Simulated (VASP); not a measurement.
# Os (P6_3/mmc) in VASP: further runs, part 3 of 3

VASP 6.6.1. The steps go on from the part before.

## Step 4: Single point, PBE (strain -0.040 along x and y, +0.040 along z)

INCAR

```
SYSTEM = Os
ALGO = Normal ; EDIFF = 1E-6
ENCUT = 520 ; GGA = PE
ISIF = 2 ; ISMEAR = 0
LASPH = .TRUE. ; LCHARG = .FALSE.
LREAL = .FALSE. ; LWAVE = .FALSE.
NBANDS = 15 ; NELM = 80
PREC = Accurate ; SIGMA = 0.15
```

KPOINTS

```
k-points
0
G
  18 18 12
  0 0 0
```

POSCAR

```
Os
1.0
    2.6247359765      0.0000000000      0.0000000000
   -1.3123679883      2.2730880339      0.0000000000
    0.0000000000      0.0000000000      4.4924880000
Os
2
Direct
    0.3333333333      0.6666666667      0.2500000000
    0.6666666667      0.3333333333      0.7500000000
```

Potentials or basis: VASP PAW PBE potentials, release 64 (Os).

The run is started by

```sh
$ cat potpaw_PBE.64/Os/POTCAR > POTCAR
$ mpirun -np 1 vasp_std > vasp.out
```

OUTCAR:

```text
SYSTEM = Os
   EDIFF = 1E-6
   ENCUT = 520
   GGA = PE
   ISIF = 2
   ISMEAR = 0
   LASPH = .TRUE.
   LREAL = .FALSE.
   NELM = 80
   PREC = Accurate

 ion  position               nearest neighbor table
   1  0.333  0.667  0.250-   2 2.71   2 2.71   2 2.71   2 2.71   2 2.71   2 2.71
   2  0.667  0.333  0.750-   1 2.71   1 2.71   1 2.71   1 2.71   1 2.71   1 2.71

  LATTYP: Found a hexagonal cell.
 ALAT       =     2.6247359765
 C/A-ratio  =     1.7115961530

  Lattice vectors:

 A1 = (   2.6247359765,   0.0000000000,   0.0000000000)
 A2 = (  -1.3123679883,   2.2730880339,   0.0000000000)
 A3 = (   0.0000000000,   0.0000000000,   4.4924880000)

Analysis of symmetry for initial positions (statically):
=====================================================================
 Subroutine PRICEL returns:
 Original cell was already a primitive cell.

 Routine SETGRP: Setting up the symmetry group for a
 hexagonal supercell.

 Subroutine GETGRP returns: Found 24 space group operations
 (whereof 12 operations were pure point group operations)
 out of a pool of 24 trial point group operations.

The static configuration has the point symmetry D_3d.
 The point group associated with its full space group is D_6h.

Analysis of symmetry for dynamics (positions and initial velocities):
=====================================================================
 Subroutine PRICEL returns:
 Original cell was already a primitive cell.

 Routine SETGRP: Setting up the symmetry group for a
 hexagonal supercell.

 Subroutine GETGRP returns: Found 24 space group operations
 (whereof 12 operations were pure point group operations)
 out of a pool of 24 trial point group operations.

The dynamic configuration has the point symmetry D_3d.
 The point group associated with its full space group is D_6h.

 Subroutine INISYM returns: Found 24 space group operations
 (whereof 12 operations are pure point group operations),
 and found     1 'primitive' translations

[... 122 lines left out ...]
   IVDW    =     0    specifies the selected vdW correction
   LEPSILON=     F    determine dielectric tensor
   LRPA    =     F    only Hartree local field effects (RPA)
 non-spin polarized calculation
 Gauss-broadening in eV      SIGMA  =   0.15
  energy-cutoff  :      520.00
  volume of cell :       26.80
 maximum number of plane-waves:       747
 NGX is ok and might be reduce to    20
   NGX =  9   NGY =  9   NGZ = 17

 number of electron      16.0000001 magnetization

 Free energy of the ion-electron system (eV)
  ---------------------------------------------------
  ext. energy  EPLUGINS =         0.00000000
  ---------------------------------------------------
  free energy    TOTEN  =       -22.10528616 eV

  energy without entropy =      -22.09067656  energy(sigma->0) =      -22.09798136

 E-fermi :  10.1548     XC(G=0): -14.3043

 val. band max:       10.1361104367   @ k =   0.1111   0.0556   0.3333
 cond. band min:      10.1556904733   @ k =   0.2222   0.0000   0.3333
 fundamental gap:      0.0195800365
 Fermi energy:        10.1547506415

 k-point     1 :       0.0000    0.0000    0.0000
  band No.  band energies     occupation
      1      -1.2035      2.00000
      2       1.7882      2.00000
      3       6.1981      2.00000
      4       6.9840      2.00000
      5       6.9840      2.00000
      6       7.6598      2.00000
      7       7.6598      2.00000
      8       9.2689      2.00000
      9       9.2736      2.00000
     10       9.2736      2.00000
     11      12.0079      0.00000
     12      12.0079      0.00000
     13      18.6701      0.00000
     14      24.6080      0.00000
[... 401 lines left out ...]
      2       3.1372      2.00000
      3       3.3298      2.00000
      4       6.6395      2.00000
      5       6.7712      2.00000
      6       7.0400      2.00000
      7       7.6832      2.00000
      8      11.7618      0.00000
      9      12.2237      0.00000
     10      12.6244      0.00000
     11      14.8862      0.00000
     12      18.1699      0.00000
     13      19.7680      0.00000
     14      21.7149      0.00000
     15      21.9670      0.00000

 [... further k-points ...]

------------------------ aborting loop because EDIFF is reached ----------------------------------------

  FORCE on cell =-STRESS in cart. coord.  units (eV):
  Direction    XX          YY          ZZ          XY          YZ          ZX
  --------------------------------------------------------------------------------------
  -------------------------------------------------------------------------------------
  Total        8.5221747      8.5221747     -1.0202143     -0.0000000      0.0000000      0.0000000
  in kB      509.4155622    509.4155622    -60.9836153     -0.0000000      0.0000000      0.0000000
  external PRESSURE =     319.2825030 kB  Pullay stress =       0.0000000 kB

 VOLUME and BASIS-vectors are now :
 -----------------------------------------------------------------------------
  energy-cutoff  :      520.00
  volume of cell :       26.80
      direct lattice vectors                 reciprocal lattice vectors
     2.624735976  0.000000000  0.000000000     0.380990701  0.219965084  0.000000000
    -1.312367988  2.273088034  0.000000000     0.000000000  0.439930168  0.000000000
     0.000000000  0.000000000  4.492488000     0.000000000  0.000000000  0.222593805

 POSITION                                       TOTAL-FORCE (eV/Angst)
 -----------------------------------------------------------------------------------
     -0.00000      1.51539      1.12312         0.000000      0.000000      0.000000
      1.31237      0.75770      3.36937        -0.000000     -0.000000      0.000000
 -----------------------------------------------------------------------------------
    total drift:                               -0.000000      0.000000     -0.000000

  FREE ENERGIE OF THE ION-ELECTRON SYSTEM (eV)
  ---------------------------------------------------
  free  energy   TOTEN  =       -22.1052861624 eV

  energy  without entropy=      -22.0906765593  energy(sigma->0) =      -22.09798136
```

It took 2.5 min on 1 thread of AMD EPYC 7R13, shared host; peak memory 0.18 GiB.

Results:

```
Free energy            : -22.1053 eV
Pressure               : 31.9 GPa
Band gap on the k mesh : zero (bands 8 and 9 overlap by 4.06 eV)
```

Stress tensor (GPa, compression positive):
```
50.94  0.00  0.00
 0.00 50.94  0.00
 0.00  0.00 -6.10
```

Levels at points of the mesh, in eV from the Fermi level:
```tsv
k point	band 5	band 6	band 7	band 8	band 9	band 10	band 11	band 12
(0.00, 0.00, 0.00)	-3.17	-2.49	-2.49	-0.89	-0.88	-0.88	1.85	1.85
(0.50, 0.00, 0.00)	-3.08	-2.69	-2.53	2.45	2.90	3.29	4.87	6.25
(0.00, 0.00, 0.50)	-3.18	-3.18	-3.18	-3.18	0.97	0.97	0.97	0.97
(0.50, 0.00, 0.50)	-0.92	-0.92	-0.11	-0.11	3.12	3.12	3.43	3.43
```

Caveat: the cell differs from its parent crystal (strain -0.040 along x and y, +0.040 along z); the stress differs along the axes, from -6 to 51 GPa; spin-orbit coupling is left out, which moves the levels of the heavy elements.

## Step 5: Single point, PBE (strain -0.040 along x and y, +0.080 along z)

INCAR

```
SYSTEM = Os
PREC = Accurate
ENCUT = 520
EDIFF = 1E-7
ISMEAR = 0
SIGMA = 0.15
LREAL = .FALSE.
LASPH = .TRUE.
NELM = 80
ALGO = Normal
ISIF = 2
LWAVE = .FALSE.
LCHARG = .TRUE.
GGA = PE
LELF = .TRUE.
LVHAR = .TRUE.
NBANDS = 15
```

KPOINTS

```
Automatic mesh
0
G
  18 18 12
  0 0 0
```

POSCAR, as its differences from that of step 4:

```diff
@@ -4,3 +4,3 @@
    -1.3123679883      2.2730880339      0.0000000000
-    0.0000000000      0.0000000000      4.4924880000
+    0.0000000000      0.0000000000      4.6652760000
 Os
```

The run is started by

```sh
$ cat potpaw_PBE.64/Os/POTCAR > POTCAR
$ mpirun -np 1 vasp_std > vasp.out
```

It took 2.2 min on 1 thread of AMD EPYC 7R13, shared host; peak memory 0.19 GiB.

The run converged. Its results:

| Item | Value |
| --- | --- |
| Free energy | -21.9738 eV |
| Pressure | 16.5 GPa |
| Band gap on the k mesh | zero (bands 8 and 9 overlap by 3.59 eV) |

Stress tensor (GPa, compression positive):
```
 41.30   0.00   0.00
  0.00  41.30   0.00
  0.00   0.00 -33.22
```

Levels at points of the mesh, in eV from the Fermi level:
| k point | band 4 | band 5 | band 6 | band 7 | band 8 | band 9 | band 10 | band 11 | band 12 | band 13 |
| --- | --- | --- | --- | --- | --- | --- | --- | --- | --- | --- |
| (0.00, 0.00, 0.00) | -2.99 | -2.99 | -2.45 | -2.45 | -1.25 | -0.50 | -0.50 | 1.76 | 1.76 | 7.49 |
| (0.50, 0.00, 0.00) | -3.46 | -2.63 | -2.60 | -2.45 | 2.08 | 3.02 | 3.31 | 4.60 | 5.96 | 9.75 |
| (0.00, 0.00, 0.50) | -4.29 | -2.95 | -2.95 | -2.95 | -2.95 | 0.95 | 0.95 | 0.95 | 0.95 | 13.31 |
| (0.50, 0.00, 0.50) | -5.88 | -0.72 | -0.72 | -0.11 | -0.11 | 3.14 | 3.14 | 3.18 | 3.18 | 9.75 |

Caveat: the cell differs from its parent crystal (strain -0.040 along x and y, +0.080 along z); the stress differs along the axes, from -33 to 41 GPa; spin-orbit coupling is left out, which moves the levels of the heavy elements.

## Step 6: The runs side by side

| cell | gap on the mesh (eV) | pressure (GPa) |
| --- | --- | --- |
| a = 2.625, b = 2.625, c = 4.320 Å, angles 90.0, 90.0, 120.0°, 2 atoms | none | 53.3 |
| a = 2.734, b = 2.734, c = 4.147 Å, angles 90.0, 90.0, 120.0°, 2 atoms | none | 30.8 |
| a = 2.625, b = 2.625, c = 4.492 Å, angles 90.0, 90.0, 120.0°, 2 atoms | none | 31.9 |
| a = 2.625, b = 2.625, c = 4.665 Å, angles 90.0, 90.0, 120.0°, 2 atoms | none | 16.5 |

Alike in all rows: task single point; level PBE; potentials or basis VASP PAW PBE potentials, release 64 (Os); no spin polarisation; k mesh 18 × 18 × 12; cutoff (eV) 520; smearing gaussian 0.15 eV.

Caveats: spin-orbit coupling is left out, which moves the levels of the heavy elements; the stress differs along the axes, from 33 to 64 GPa (at least some runs); the stress differs along the axes, from 21 to 50 GPa (at least some runs); the stress differs along the axes, from -6 to 51 GPa (at least some runs); the stress differs along the axes, from -33 to 41 GPa (at least some runs).

Total energies depend on the potentials used, so only differences within one code and one set of settings carry meaning.

The gap in the log of VASP goes by the Fermi energy; the results here count the filled bands.